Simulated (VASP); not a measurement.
# LiSn2 in VASP: further runs, part 3 of 3

VASP 6.6.1. Earlier steps stand in the parts before.

## 5. Relaxation of cell and atoms, PBE

This run uses another cell than the first one, of 24.92 Å³/atom.

Contents of INCAR:

```
ALGO     = Fast           # electronic algorithm
EDIFF    = 1E-6           # SCF threshold, eV
EDIFFG   = -0.04          # ionic threshold
ENCUT    = 600            # plane-wave cutoff, eV
GGA      = PE             # functional
IBRION   = 2              # ionic algorithm
ISIF     = 3              # what is computed and relaxed
ISMEAR   = 0              # smearing method
LASPH    = T              # aspherical terms in the spheres
LCHARG   = F              # write CHGCAR
LREAL    = F              # projectors in reciprocal space
LWAVE    = F              # write WAVECAR
NELM     = 80             # most SCF steps
NSW      = 90             # ionic steps
PREC     = Accurate       # precision mode
SIGMA    = 0.1            # smearing width, eV
```

Contents of KPOINTS:

```
k-points
0
Gamma
  4 6 2
```

Contents of POSCAR:

```
LiSn2
1.0
    4.9250735038      0.0000000000      0.0000000000
    0.0000000000      3.2290794572      0.0000000000
   -3.3841993486      0.0000000000      9.4001006734
Li Sn
2 4
Direct
    0.5000000000      0.9961088823      0.7500000000
    0.5000000000      0.0038911177      0.2500000000
    0.8234319955      0.4918426139      0.0879787036
    0.8234319955      0.5081573861      0.5879787036
    0.1765680045      0.5081573861      0.9120212964
    0.1765680045      0.4918426139      0.4120212964
```

Potentials or basis: VASP PAW PBE potentials, release 64 (Li_sv, Sn_d).

On the command line:

```bash
> cat potpaw_PBE.64/Li_sv/POTCAR potpaw_PBE.64/Sn_d/POTCAR > POTCAR
> mpirun -np 1 vasp_std > vasp.out
```

OUTCAR:

```text
EDIFF = 1E-6
   EDIFFG = -0.04
   ENCUT = 600
   GGA = PE
   IBRION = 2
   ISIF = 3
   ISMEAR = 0
   LASPH = T
   LREAL = F
   NELM = 80
   NSW = 90
   PREC = Accurate

 ion  position               nearest neighbor table
   1  0.500  0.996  0.750-   4 3.06   5 3.06   4 3.10   5 3.10
   2  0.500  0.004  0.250-   3 3.06   6 3.06   3 3.10   6 3.10
   3  0.823  0.492  0.088-   5 2.86   2 3.06   5 3.07   2 3.10   6 3.11
   4  0.823  0.508  0.588-   6 2.86   1 3.06   6 3.07   1 3.10   5 3.11
   5  0.177  0.508  0.912-   3 2.86   1 3.06   3 3.07   1 3.10   4 3.11
   6  0.177  0.492  0.412-   4 2.86   2 3.06   4 3.07   2 3.10   3 3.11

  LATTYP: Found a simple monoclinic cell.
 ALAT       =     4.9250735038
 B/A-ratio  =     0.6556408660
 C/A-ratio  =     1.9340938467
 COS(beta)  =    -0.1617621502

  Lattice vectors:

 A1 = (   4.9250735038,   0.0000000000,   0.0000000000)
 A2 = (   0.0000000000,  -3.2290794572,   0.0000000000)
 A3 = (  -1.5408741552,   0.0000000000,  -9.4001006734)

Analysis of symmetry for initial positions (statically):
=====================================================================
 Subroutine PRICEL returns:
 Original cell was already a primitive cell.

 Routine SETGRP: Setting up the symmetry group for a
 simple monoclinic supercell.

 Subroutine GETGRP returns: Found  4 space group operations
 (whereof  2 operations were pure point group operations)
 out of a pool of  4 trial point group operations.

The static configuration has the point symmetry S_2 .
 The point group associated with its full space group is C_2h.

Analysis of symmetry for dynamics (positions and initial velocities):
=====================================================================
 Subroutine PRICEL returns:
 Original cell was already a primitive cell.

 Routine SETGRP: Setting up the symmetry group for a
 simple monoclinic supercell.

 Subroutine GETGRP returns: Found  4 space group operations
 (whereof  2 operations were pure point group operations)
 out of a pool of  4 trial point group operations.

The dynamic configuration has the point symmetry S_2 .
 The point group associated with its full space group is C_2h.

 Subroutine INISYM returns: Found  4 space group operations
 (whereof  2 operations are pure point group operations),
 and found     1 'primitive' translations

----------------------------------------------------------------------------------------

                                     Primitive cell

  volume of cell :     149.4941

  direct lattice vectors                    reciprocal lattice vectors
     4.925073504  0.000000000  0.000000000     0.203042655  0.000000000  0.073098879
     0.000000000  3.229079457  0.000000000     0.000000000  0.309685783  0.000000000
    -3.384199349  0.000000000  9.400100673     0.000000000  0.000000000  0.106381839

  length of vectors
     4.925073504  3.229079457  9.990730599     0.215800292  0.309685783  0.106381839

  position of ions in fractional coordinates (direct lattice)
     0.500000000  0.996108882  0.750000000
     0.500000000  0.003891118  0.250000000
     0.823431996  0.491842614  0.087978704
     0.823431996  0.508157386  0.587978704
     0.176568004  0.508157386  0.912021296
     0.176568004  0.491842614  0.412021296

  ion indices of the primitive-cell ions
   primitive index   ion index
                 1           1
                 2           2
                 3           3
                 4           4
                 5           5
                 6           6

----------------------------------------------------------------------------------------

 KPOINTS: k-points

Automatic generation of k-mesh.
 Grid dimensions read from file:
 generate k-points for:    4    6    2

 Generating k-lattice:

  Cartesian coordinates                     Fractional coordinates (reciprocal lattice)
     0.050760664  0.000000000  0.018274720     0.250000000  0.000000000  0.000000000
     0.000000000  0.051614297  0.000000000     0.000000000  0.166666667  0.000000000
     0.000000000  0.000000000  0.053190920     0.000000000  0.000000000  0.500000000

  Length of vectors
     0.053950073  0.051614297  0.053190920

  Shift w.r.t. Gamma in fractional coordinates (k-lattice)
     0.000000000  0.000000000  0.000000000

 Subroutine IBZKPT returns following result:
 ===========================================

 Found     24 irreducible k-points:

 Following reciprocal coordinates:
            Coordinates               Weight
  0.000000  0.000000  0.000000      1.000000
  0.250000  0.000000 -0.000000      2.000000
  0.500000  0.000000 -0.000000      1.000000
  0.000000  0.166667  0.000000      2.000000
  0.250000  0.166667 -0.000000      4.000000
  0.500000  0.166667 -0.000000      2.000000
[... 16 lines left out ...]
  0.250000  0.500000  0.500000      2.000000
  0.500000  0.500000  0.500000      1.000000
   k-points           NKPTS =     24   k-points in BZ     NKDIM =     24   number of bands    NBANDS=     37
   number of dos      NEDOS =    301   number of ions     NIONS =      6
   total plane-waves  NPLWV =  89600
   dimension x,y,z NGX =    40 NGY =   28 NGZ =   80
   dimension x,y,z NGXF=    80 NGYF=   56 NGZF=  160
   ions per type =               2   4
   NGX,Y,Z   is equivalent  to a cutoff of  13.50, 14.42, 13.31 a.u.
   NGXF,Y,Z  is equivalent  to a cutoff of  27.00, 28.83, 26.62 a.u.
 SYSTEM =  unknown system
   PREC   = accura    normal or accurate (medium, high low for compatibility)
   ISTART =      0    job   : 0-new  1-cont  2-samecut
   ICHARG =      2    charge: 1-file 2-atom 10-const
   ISPIN  =      1    spin polarized calculation?
   LNONCOLLINEAR =      F non collinear calculations
   LSORBIT =      F    spin-orbit coupling
   LASPH  =      T    aspherical Exc in radial PAW
   ENCUT  =  600.0 eV  44.10 Ry    6.64 a.u.   9.84  6.45 19.95*2*pi/ulx,y,z
   NELM   =     80;   NELMIN=  2; NELMDL= -5     # of ELM steps
   EDIFF  = 0.1E-05   stopping-criterion for ELM
   LREAL  =      F    real-space projection
   EDIFFG = -.4E-01   stopping-criterion for IOM
   NSW    =     90    number of steps for IOM
   IBRION =      2    ionic relax: 0-MD 1-quasi-New 2-CG
   NFREE  =      1    steps in history (QN), initial steepest desc. (CG)
   ISIF   =      3    stress and relaxation
   ISYM   =      2    0-nonsym 1-usesym 2-fastsym
   POTIM  = 0.5000    time-step for ionic-motion
   TEBEG  =    0.0;   TEEND  =   0.0 temperature during run
   PSTRESS=    0.0 pullay stress
   NELECT =      62.0000    total number of electrons
   NUPDOWN=      -1.0000    fix difference up-down
   EMIN   =  10.00;   EMAX   =-10.00  energy-range for DOS
   EFERMI =   0.00;   METHOD = LEGACY
   ISMEAR =     0;   SIGMA  =   0.10  broadening in eV -4-tet -1-fermi 0-gaus
   EFERMI_NEDOS =   21; number of points for ismear=-14 and -15
   IALGO  =     68    algorithm
   IMIX   =      4    mixing-type and parameters
     AMIX     =   0.40;   BMIX     =  1.00
     AMIX_MAG =   1.60;   BMIX_MAG =  1.00
  volume/ion in A,a.u.               =      24.92       168.14
  Fermi-wavevector in a.u.,A,eV,Ry     =   1.220855  2.307081 20.279305  1.490487
  Thomas-Fermi vector in A             =   2.356058
   LORBIT       =      0    0 simple, 1 ext, 2 COOP (PROOUT), +10 PAW based schemes
   GGA     = PE    functional components
   LHFCALC =     F    Hartree Fock is set to
   AEXX    =    0.0000 exact exchange contribution
   IVDW    =     0    specifies the selected vdW correction
   LEPSILON=     F    determine dielectric tensor
   LRPA    =     F    only Hartree local field effects (RPA)
 conjugate gradient relaxation of ions
 non-spin polarized calculation
 RMM-DIIS sequential band-by-band and
 Gauss-broadening in eV      SIGMA  =   0.10
  energy-cutoff  :      600.00
  volume of cell :      149.49
 maximum number of plane-waves:      5034
 NGX is ok and might be reduce to    40
   NGX = 19   NGY = 13   NGZ = 39

--------------------------------------- Ionic step        1  -------------------------------------------

 number of electron      62.0000009 magnetization

 Free energy of the ion-electron system (eV)
  ---------------------------------------------------
  ext. energy  EPLUGINS =         0.00000000
  ---------------------------------------------------
  free energy    TOTEN  =       -20.30909071 eV

  energy without entropy =      -20.30419557  energy(sigma->0) =      -20.30664314

------------------------ aborting loop because EDIFF is reached ----------------------------------------

  FORCE on cell =-STRESS in cart. coord.  units (eV):
  Direction    XX          YY          ZZ          XY          YZ          ZX
  --------------------------------------------------------------------------------------
  -------------------------------------------------------------------------------------
  Total        0.8150258     -1.1348340     -0.4455554      0.0000000      0.0000000     -0.7121017
  in kB        8.7349014    -12.1623916     -4.7751650      0.0000000      0.0000000     -7.6318290
  external PRESSURE =      -2.7342184 kB  Pullay stress =       0.0000000 kB
[... 105 lines left out ...]
  energy  without entropy=      -20.3267314909  energy(sigma->0) =      -20.32920107

--------------------------------------- Ionic step        4  -------------------------------------------

 number of electron      62.0000003 magnetization

 Free energy of the ion-electron system (eV)
  ---------------------------------------------------
  ext. energy  EPLUGINS =         0.00000000
  ---------------------------------------------------
  free energy    TOTEN  =       -20.33295282 eV

  energy without entropy =      -20.32833078  energy(sigma->0) =      -20.33064180

 E-fermi :   6.1852     XC(G=0):  -9.4337

 val. band max:        6.1567824970   @ k =   0.5000   0.3333  -0.0000
 cond. band min:       6.3446004607   @ k =   0.0000   0.0000   0.0000
 fundamental gap:      0.1878179636
 Fermi energy:         6.1851934773

 k-point     1 :       0.0000    0.0000    0.0000
  band No.  band energies     occupation
      1     -41.1597      2.00000
      2     -41.1596      2.00000
      3     -15.3594      2.00000
      4     -15.3486      2.00000
      5     -15.3328      2.00000
      6     -15.3241      2.00000
[... 982 lines left out ...]
  FREE ENERGIE OF THE ION-ELECTRON SYSTEM (eV)
  ---------------------------------------------------
  free  energy   TOTEN  =       -20.3329528178 eV

  energy  without entropy=      -20.3283307757  energy(sigma->0) =      -20.33064180

 reached required accuracy - stopping structural energy minimisation
```

It took 31 min on 1 thread of Intel Xeon Platinum 8488C (Sapphire Rapids), shared host; peak memory 0.37 GiB.

What came out:

| Property | Result |
| --- | --- |
| Free energy | -20.3330 eV |
| Relaxed volume | 24.66 Å³/atom |
| Relaxed cell | a = 4.962 Å, b = 3.198 Å, c = 9.973 Å, α = 90.00°, β = 110.78°, γ = 90.00° |
| Space group after relaxing (to 0.1 Å) | Cmmm (No. 65) |
| Energy gained by relaxing | 4.0 meV/atom |
| Ionic steps | 4 |
| Pressure after relaxing | 0.0 GPa |
| Largest force after relaxing | 0.020 eV/Å |
| Band gap on the k mesh | zero (bands 31 and 32 overlap by 4.32 eV) |

Forces on the atoms (eV/Å):
```
Li   0.000  0.020  0.000
Li   0.000 -0.020  0.000
Sn   0.004  0.013  0.000
Sn   0.004 -0.013  0.000
Sn  -0.004 -0.013  0.000
Sn  -0.004  0.013  0.000
```

Stress tensor (GPa, compression positive):
```
 0.07  0.00  0.04
 0.00  0.04  0.00
 0.04  0.00 -0.12
```

The path:
```
step  energy change (eV)  largest force (eV/Å)  pressure (GPa)  volume (Å³)
   1              0.0000                0.2789           -0.27       149.49
   2             -0.0221                0.0461           -0.15       148.56
   3             -0.0226                0.0234           -0.12       148.40
   4             -0.0239                0.0202            0.00       147.95
```

Final structure:
```cif
data_structure
_symmetry_space_group_name_H-M 'P 1'
_symmetry_Int_Tables_number 1
_cell_length_a 4.9623
_cell_length_b 3.1975
_cell_length_c 9.9731
_cell_angle_alpha 90.000
_cell_angle_beta 110.781
_cell_angle_gamma 90.000
_cell_volume 147.95
loop_
_atom_site_label
_atom_site_type_symbol
_atom_site_fract_x
_atom_site_fract_y
_atom_site_fract_z
_atom_site_occupancy
Li1 Li 0.50000 0.99683 0.75000 1
Li2 Li 0.50000 0.00317 0.25000 1
Sn1 Sn 0.82206 0.49223 0.08931 1
Sn2 Sn 0.82206 0.50777 0.58931 1
Sn3 Sn 0.17794 0.50777 0.91069 1
Sn4 Sn 0.17794 0.49223 0.41069 1
```

Caveat: the cutoff is under 1.25 times the usual one of these potentials, so pressure, stress and relaxed cells hold a basis-set (Pulay) error; spin-orbit coupling is left out, which moves the levels of the heavy elements.

## 6. Overview

| task | cell | k mesh | cutoff (eV) | gap on the mesh (eV) | largest force (eV/Å) |
| --- | --- | --- | --- | --- | --- |
| single point | a = 4.978, b = 3.195, c = 9.955 Å, angles 90.0, 110.8, 90.0°, 6 atoms, atomic positions A | 4 × 6 × 2 | 520 | none | - |
| single point | a = 4.925, b = 3.229, c = 9.991 Å, angles 90.0, 109.8, 90.0°, 6 atoms, atomic positions B | 4 × 6 × 2 | 520 | none | 0.28 |
| single point | a = 5.001, b = 5.001, c = 3.178 Å, angles 90.0, 90.0, 110.6°, 3 atoms, atomic positions C | 10 × 10 × 14 | 520 | none | - |
| relaxation of cell and atoms | relaxed from a = 4.925, b = 3.229, c = 9.991 Å, angles 90.0, 109.8, 90.0°, 6 atoms, atomic positions B | 4 × 6 × 2 | 600 | none | 0.02 |

Alike in all rows: level PBE; potentials or basis VASP PAW PBE potentials, release 64 (Li_sv, Sn_d); no spin polarisation; smearing gaussian 0.1 eV.

Caveats: the cutoff is under 1.25 times the usual one of these potentials, so pressure, stress and relaxed cells hold a basis-set (Pulay) error; spin-orbit coupling is left out, which moves the levels of the heavy elements.

Total energies depend on the potentials used, so only differences within one code and one set of settings carry meaning.
